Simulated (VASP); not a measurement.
Wanted: the native input for a VASP 6.6.1 run.

| Item | Value |
| --- | --- |
| Task | relaxation of cell and atoms |
| Functional | LDA |
| Potentials or basis | VASP PAW LDA potentials, release 64 (Rb_sv) |
| Cutoff | 500 eV |
| k mesh | 5 × 5 × 5 |
| Occupations | fermi-dirac, width 0.05 eV |
| Spin | no spin polarisation |
| Dipole correction | no |
| Further INCAR settings | ALGO = Normal; EDIFF = 1e-07; IBRION = 2; EDIFFG = -0.02; NSW = 60; ISIF = 3 |

The structure of Rb lies in POSCAR:

```
Rb
1.0
    4.5900000000      0.0000000000      0.0000000000
    0.0000000000      4.5900000000      0.0000000000
    0.0000000000      0.0000000000      4.5900000000
Rb
1
Direct
    0.0000000000      0.0000000000      0.0000000000
```

This isn't the form of Rb at room conditions, which is bcc.

These files were run (other wordings do the same):

INCAR

```
ALGO     = Normal         # electronic algorithm
EDIFF    = 1E-7           # SCF threshold, eV
EDIFFG   = -0.02          # ionic threshold
ENCUT    = 500            # plane-wave cutoff, eV
GGA      = CA             # functional
GGA_COMPAT= F            
IBRION   = 2              # ionic algorithm
ISIF     = 3              # what is computed and relaxed
ISMEAR   = -1             # smearing method
LASPH    = T              # aspherical terms in the spheres
LCHARG   = F              # write CHGCAR
LREAL    = F              # projectors in reciprocal space
LWAVE    = F              # write WAVECAR
NELM     = 120            # most SCF steps
NELMIN   = 4            
NSW      = 60             # ionic steps
PREC     = Accurate       # precision mode
SIGMA    = 0.05           # smearing width, eV
```

KPOINTS

```
k-points
0
Gamma
  5 5 5
```

Potentials or basis: VASP PAW LDA potentials, release 64 (Rb_sv).

Run with:

```console
$ cat potpaw_LDA.64/Rb_sv/POTCAR > POTCAR
$ mpirun -np 1 vasp_std > vasp.out
```

Results of the run:

```yaml
Relaxed_volume: 84.72 Å³/atom
Relaxed_cell: a = 4.392 Å, b = 4.392 Å, c = 4.392 Å, α = 90.00°, β = 90.00°, γ = 90.00°
Space_group_after_relaxing_to_0.1_Å: Pm-3m (No. 221)
Energy_gained_by_relaxing: 11.4 meV/atom
Ionic_steps: 4
Pressure_after_relaxing: 0.0 GPa
Band_gap_on_the_k_mesh: zero (an odd number of electrons rules out a gap without spin polarisation)
```

Wall time 20 s on 1 thread of Intel(R) Xeon(R) Processor (Emerald Rapids), with other jobs on the host, peak memory 0.17 GiB.
